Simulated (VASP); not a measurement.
# K2HgSe2O (P1) in VASP: further runs

Runs on K2HgSe2O. Level: PBE+D3(BJ). Tasks: single point.

Everything below comes from runs of VASP 6.6.1. Logs are shortened: lines on timing, memory, paths and dates and some standing lists are left out, and cuts for length are marked.

## (1) The cell of the first run

The typed cell holds 24 atoms: a = 12.143 Å, b = 7.874 Å, c = 7.527 Å, α = 90.00°, β = 92.85°, γ = 90.00°.

## (2) Single point, PBE+D3(BJ)

INCAR reads:

```
SYSTEM = K2HgSe2O
PREC = Accurate
ENCUT = 520
EDIFF = 1E-6
ISMEAR = -1
SIGMA = 0.05
LREAL = .FALSE.
LASPH = .TRUE.
NELM = 120
ALGO = Normal
ISIF = 2
LWAVE = .FALSE.
LCHARG = .TRUE.
GGA = PE
IVDW = 12
LELF = .TRUE.
LVHAR = .TRUE.
NBANDS = 114
GGA_COMPAT = .FALSE.
```

KPOINTS reads:

```
regular mesh
0
G
  1 1 1
  0 0 0
```

POSCAR reads:

```
K2HgSe2O
1.0
   12.1430280000      0.0000000000      0.0000000000
    0.0000000000      7.8735560000      0.0000000000
   -0.3746530000      0.0000000000      7.5177960000
K Hg Se O
8 4 8 4
Direct
    0.8798670225      0.5135544854      0.7520289191
    0.0781175037      1.0902824594      0.7454445425
    0.1052705831      0.4272021435      0.2477055775
    0.8727166075     -0.0566199059      0.2165262266
    0.3477816991      0.8725028437      0.0542446217
    0.6004441670      0.2592856392      0.5010245024
    0.6828136203      0.1957184276      1.0511724447
    0.3348586701      0.7208432886      0.5148716459
    0.6495526746      0.7978859870      0.6174682048
    0.3359153595      0.3421960801      0.8897022478
    0.3362769225      0.2153791756      0.4001571737
    0.6677335713      0.6480934409      0.0950411530
    0.8255741690     -0.0427760976      0.7598237569
    0.1638668471      0.5248200432      0.8451546171
    0.1651377249      1.0235273617      0.3258268780
    0.8251181151      0.4617481606      0.2891538956
    0.5888230019      0.8996062262      0.2917211374
    0.4375938093      0.4389376287      0.2151694459
    0.4148494541      0.0845615374      0.7167393209
    0.5846694979      0.5387019537      0.7979599340
    0.9470794307      0.5547429903      0.3945305246
    0.1371238181      0.1006279755      0.0296230438
    0.0928332606      0.3708362524      0.5927535145
    0.9102714482      0.8007182523      0.9567564749
```

Potentials or basis: VASP PAW PBE potentials, release 64 (K_sv, Hg, Se, O).

Launch:

```sh
$ cat potpaw_PBE.64/K_sv/POTCAR potpaw_PBE.64/Hg/POTCAR potpaw_PBE.64/Se/POTCAR potpaw_PBE.64/O/POTCAR > POTCAR
$ mpirun -np 1 vasp_gam > vasp.out
```

OUTCAR:

```text
SYSTEM = K2HgSe2O
   PREC = Accurate
   ENCUT = 520
   EDIFF = 1E-6
   ISMEAR = -1
   LREAL = .FALSE.
   LASPH = .TRUE.
   NELM = 120
   ISIF = 2
   GGA = PE
   IVDW = 12
 IVDW          = 12

 ion  position               nearest neighbor table
   1  0.880  0.514  0.752-  24 2.75  21 2.87   9 3.68
   2  0.078  0.090  0.745-  22 2.22  23 2.50  13 3.25  10 3.82
   3  0.105  0.427  0.248-  21 2.48  23 2.65  14 3.24  11 3.41
   4  0.873  0.943  0.217-  24 2.32   7 3.24  12 3.49
   5  0.348  0.873  0.054-  19 3.18   8 3.68  11 3.76
   6  0.600  0.259  0.501-  20 3.15  19 3.16  18 3.18  17 3.24  11 3.28   7 3.61   9 3.78
   7  0.683  0.196  0.051-  17 3.20  16 3.21   4 3.24  12 3.58   6 3.61
   8  0.335  0.721  0.515-   5 3.68
   9  0.650  0.798  0.617-  20 2.60  17 2.65  13 2.66   1 3.68   6 3.78  12 3.78
  10  0.336  0.342  0.890-  14 2.54  19 2.62  18 2.79   2 3.82  11 3.82
  11  0.336  0.215  0.400-  18 2.59  15 2.61  19 2.72   6 3.28   3 3.41   5 3.76  10 3.82
  12  0.668  0.648  0.095-  20 2.56  17 2.68  16 2.77   4 3.49   7 3.58   9 3.78
  13  0.826  0.957  0.760-  24 2.15   9 2.66   2 3.25
  14  0.164  0.525  0.845-  23 2.38  10 2.54   3 3.24
  15  0.165  0.024  0.326-  22 2.32  11 2.61
  16  0.825  0.462  0.289-  21 1.80  12 2.77   7 3.21
  17  0.589  0.900  0.292-   9 2.65  12 2.68   7 3.20   6 3.24
  18  0.438  0.439  0.215-  11 2.59  10 2.79   6 3.18
  19  0.415  0.085  0.717-  10 2.62  11 2.72   6 3.16   5 3.18
  20  0.585  0.539  0.798-  12 2.56   9 2.60   6 3.15
  21  0.947  0.555  0.395-  16 1.80   3 2.48   1 2.87
  22  0.137  0.101  0.030-   2 2.22  15 2.32
  23  0.093  0.371  0.593-  14 2.38   2 2.50   3 2.65
  24  0.910  0.801  0.957-  13 2.15   4 2.32   1 2.75

  LATTYP: Found a simple monoclinic cell.
 ALAT       =     7.5271257176
 B/A-ratio  =     1.0460242456
 C/A-ratio  =     1.6132357098
 COS(beta)  =    -0.0497737136

  Lattice vectors:

 A1 = (  -0.3746530000,   0.0000000000,   7.5177960000)
 A2 = (   0.0000000000,  -7.8735560000,   0.0000000000)
 A3 = (  12.1430280000,   0.0000000000,   0.0000000000)

Analysis of symmetry for initial positions (statically):
=====================================================================
 Subroutine PRICEL returns:
 Original cell was already a primitive cell.

 Routine SETGRP: Setting up the symmetry group for a
 simple monoclinic supercell.

 Subroutine GETGRP returns: Found  1 space group operations
 (whereof  1 operations were pure point group operations)
 out of a pool of  4 trial point group operations.

The static configuration has the point symmetry C_1 .

Analysis of symmetry for dynamics (positions and initial velocities):
=====================================================================
 Subroutine PRICEL returns:
 Original cell was already a primitive cell.

 Routine SETGRP: Setting up the symmetry group for a
 simple monoclinic supercell.

 Subroutine GETGRP returns: Found  1 space group operations
 (whereof  1 operations were pure point group operations)
 out of a pool of  4 trial point group operations.

The dynamic configuration has the point symmetry C_1 .

 Subroutine INISYM returns: Found  1 space group operations
 (whereof  1 operations are pure point group operations),
 and found     1 'primitive' translations

----------------------------------------------------------------------------------------

                                     Primitive cell

  volume of cell :     718.7675

  direct lattice vectors                    reciprocal lattice vectors
    12.143028000  0.000000000  0.000000000     0.082351782  0.000000000  0.004104041
     0.000000000  7.873556000  0.000000000     0.000000000  0.127007416  0.000000000
    -0.374653000  0.000000000  7.517796000     0.000000000  0.000000000  0.133017709

  length of vectors
    12.143028000  7.873556000  7.527125718     0.082453982  0.127007416  0.133017709

  position of ions in fractional coordinates (direct lattice)
     0.879867023  0.513554485  0.752028919
     0.078117504  0.090282459  0.745444543
     0.105270583  0.427202143  0.247705577
     0.872716608  0.943380094  0.216526227
     0.347781699  0.872502844  0.054244622
     0.600444167  0.259285639  0.501024502
[... 16 lines left out ...]
     0.092833261  0.370836252  0.592753515
     0.910271448  0.800718252  0.956756475

  ion indices of the primitive-cell ions
   primitive index   ion index
                 1           1
                 2           2
                 3           3
                 4           4
                 5           5
                 6           6
[... 16 lines left out ...]
                23          23
                24          24

----------------------------------------------------------------------------------------

 KPOINTS: regular mesh

Automatic generation of k-mesh.
 Grid dimensions read from file:
 generate k-points for:    1    1    1

 Generating k-lattice:

  Cartesian coordinates                     Fractional coordinates (reciprocal lattice)
     0.082351782  0.000000000  0.004104041     1.000000000  0.000000000  0.000000000
     0.000000000  0.127007416  0.000000000     0.000000000  1.000000000  0.000000000
     0.000000000  0.000000000  0.133017709     0.000000000  0.000000000  1.000000000

  Length of vectors
     0.082453982  0.127007416  0.133017709

  Shift w.r.t. Gamma in fractional coordinates (k-lattice)
     0.000000000  0.000000000  0.000000000

 Subroutine IBZKPT returns following result:
 ===========================================

 Found      1 irreducible k-points:

 Following reciprocal coordinates:
            Coordinates               Weight
  0.000000  0.000000  0.000000      1.000000
   k-points           NKPTS =      1   k-points in BZ     NKDIM =      1   number of bands    NBANDS=    114
   number of dos      NEDOS =    301   number of ions     NIONS =     24
   total plane-waves  NPLWV = 302400
   dimension x,y,z NGX =    90 NGY =   60 NGZ =   56
   dimension x,y,z NGXF=   180 NGYF=  120 NGZF=  112
   ions per type =               8   4   8   4
   NGX,Y,Z   is equivalent  to a cutoff of  12.32, 12.67, 12.37 a.u.
   NGXF,Y,Z  is equivalent  to a cutoff of  24.64, 25.34, 24.74 a.u.
 SYSTEM =  K2HgSe2O
   PREC   = accura    normal or accurate (medium, high low for compatibility)
   ISTART =      0    job   : 0-new  1-cont  2-samecut
   ICHARG =      2    charge: 1-file 2-atom 10-const
   ISPIN  =      1    spin polarized calculation?
   LNONCOLLINEAR =      F non collinear calculations
   LSORBIT =      F    spin-orbit coupling
   LASPH  =      T    aspherical Exc in radial PAW
   ENCUT  =  520.0 eV  38.22 Ry    6.18 a.u.  22.58 14.64 14.00*2*pi/ulx,y,z
   NELM   =    120;   NELMIN=  2; NELMDL= -5     # of ELM steps
   EDIFF  = 0.1E-05   stopping-criterion for ELM
   LREAL  =      F    real-space projection
   EDIFFG = 0.1E-04   stopping-criterion for IOM
   NSW    =      0    number of steps for IOM
   IBRION =     -1    ionic relax: 0-MD 1-quasi-New 2-CG
   NFREE  =      0    steps in history (QN), initial steepest desc. (CG)
   ISIF   =      2    stress and relaxation
   ISYM   =      2    0-nonsym 1-usesym 2-fastsym
   POTIM  = 0.5000    time-step for ionic-motion
   TEBEG  =    0.0;   TEEND  =   0.0 temperature during run
   PSTRESS=    0.0 pullay stress
   NELECT =     192.0000    total number of electrons
   NUPDOWN=      -1.0000    fix difference up-down
   EMIN   =  10.00;   EMAX   =-10.00  energy-range for DOS
   EFERMI =   0.00;   METHOD = LEGACY
   ISMEAR =    -1;   SIGMA  =   0.05  broadening in eV -4-tet -1-fermi 0-gaus
   EFERMI_NEDOS =   21; number of points for ismear=-14 and -15
   IALGO  =     38    algorithm
   IMIX   =      4    mixing-type and parameters
     AMIX     =   0.40;   BMIX     =  1.00
     AMIX_MAG =   1.60;   BMIX_MAG =  1.00
  volume/ion in A,a.u.               =      29.95       202.10
  Fermi-wavevector in a.u.,A,eV,Ry     =   1.054336  1.992406 15.124572  1.111625
  Thomas-Fermi vector in A             =   2.189492
   LORBIT       =      0    0 simple, 1 ext, 2 COOP (PROOUT), +10 PAW based schemes
   GGA     = PE    functional components
   LHFCALC =     F    Hartree Fock is set to
   AEXX    =    0.0000 exact exchange contribution
   IVDW    =    12    specifies the selected vdW correction
   LEPSILON=     F    determine dielectric tensor
   LRPA    =     F    only Hartree local field effects (RPA)
 non-spin polarized calculation
  energy-cutoff  :      520.00
  volume of cell :      718.77
 maximum number of plane-waves:      9655
 NGX is ok and might be reduce to    90

 number of electron     192.0000009 magnetization

 Free energy of the ion-electron system (eV)
  ---------------------------------------------------
  ext. energy  EPLUGINS =         0.00000000
  ---------------------------------------------------
  free energy    TOTEN  =       -71.18119790 eV

  energy without entropy =      -71.17435475  energy(sigma->0) =      -71.17777632

 E-fermi :   0.9569     XC(G=0):  -7.9201

 val. band max:        0.6816258052   @ k =   0.0000   0.0000   0.0000
 cond. band min:       1.2244985918   @ k =   0.0000   0.0000   0.0000
 fundamental gap:      0.5428727866
 Fermi energy:         0.9569275485

 k-point     1 :       0.0000    0.0000    0.0000
  band No.  band energies     occupation
      1     -30.2117      2.00000
      2     -30.0598      2.00000
      3     -29.7262      2.00000
      4     -29.5500      2.00000
      5     -29.1237      2.00000
      6     -28.8670      2.00000
[... 100 lines left out ...]
    107       4.0644      0.00000
    108       4.1715      0.00000
 [bands above 108 left out]

------------------------ aborting loop because EDIFF is reached ----------------------------------------

 Edisp (eV)   -5.34835

 E8    (eV) :    -2.4526

  FORCE on cell =-STRESS in cart. coord.  units (eV):
  Direction    XX          YY          ZZ          XY          YZ          ZX
  --------------------------------------------------------------------------------------
  -------------------------------------------------------------------------------------
  Total      -5.51939    -5.95144   -13.14448     0.60383     1.41561    -1.28506
  in kB     -12.30306   -13.26614   -29.29986     1.34597     3.15547    -2.86447
  external pressure =      -18.29 kB  Pullay stress =        0.00 kB

 VOLUME and BASIS-vectors are now :
 -----------------------------------------------------------------------------
  energy-cutoff  :      520.00
  volume of cell :      718.77
      direct lattice vectors                 reciprocal lattice vectors
    12.143028000  0.000000000  0.000000000     0.082351782  0.000000000  0.004104041
     0.000000000  7.873556000  0.000000000     0.000000000  0.127007416  0.000000000
    -0.374653000  0.000000000  7.517796000     0.000000000  0.000000000  0.133017709

 POSITION                                       TOTAL-FORCE (eV/Angst)
 -----------------------------------------------------------------------------------
     10.40250      4.04350      5.65360         0.601836      0.263305     -0.222445
      0.66930      0.71084      5.60410         0.047228     -0.482929     -0.710906
      1.18550      3.36360      1.86220        -0.077239     -0.150487     -0.007330
     10.51630      7.42776      1.62780         0.600284     -0.088130      1.013326
      4.20280      6.86970      0.40780        -0.265594     -0.004131     -0.162864
      7.10350      2.04150      3.76660         0.513618      0.120877      0.037057
[... 16 lines left out ...]
      0.90520      2.91980      4.45620         1.268074      1.610653      2.283053
     10.69500      6.30450      7.19270        -1.555932      1.129632     -2.890635
 -----------------------------------------------------------------------------------
    total drift:                               -0.000898      0.000153      0.001143

  FREE ENERGIE OF THE ION-ELECTRON SYSTEM (eV)
  ---------------------------------------------------
  free  energy   TOTEN  =       -76.5295476687 eV

  energy  without entropy=      -76.5227045156  energy(sigma->0) =      -76.52612609
```

Wall time 3.4 min (1 thread of Intel Xeon (Emerald Rapids), shared host); peak memory 0.66 GiB.

What came out:

| Quantity | Value |
| --- | --- |
| Free energy | -76.5295 eV |
| Pressure | -1.8 GPa |
| Largest force | 3.952 eV/Å |
| Dispersion energy per atom | -0.223 eV |

Forces in eV/Å, atoms in the order of the input:
```
K    0.602  0.263 -0.222
K    0.047 -0.483 -0.711
K   -0.077 -0.150 -0.007
K    0.600 -0.088  1.013
K   -0.266 -0.004 -0.163
K    0.514  0.121  0.037
K   -0.346  0.237 -0.480
K    0.039 -0.188  0.267
Hg   0.037  0.020 -0.175
Hg   0.061 -0.297  0.141
Hg  -0.146  0.031  0.054
Hg   0.414 -0.022  0.573
Se   1.142 -1.243  1.773
Se  -0.690 -0.958 -2.531
Se  -0.299  0.484 -2.678
Se   0.276 -0.205  0.065
Se  -0.119  0.026  0.196
Se  -0.437 -0.182  0.033
Se   0.091  0.065  0.137
Se  -0.300  0.059 -0.263
O   -1.513  0.379 -0.301
O    0.659 -0.604  3.849
O    1.268  1.611  2.283
O   -1.556  1.130 -2.891
```

Caveat: the k points lie up to 0.84 Å⁻¹ apart, too coarse for converged energies, forces and pressures; spin-orbit coupling is left out, which moves the levels of the heavy elements; forces of over 1 eV/Å act on the atoms, so gaps and moduli don't describe the material at rest.

(Continued in part 2 of 2.)
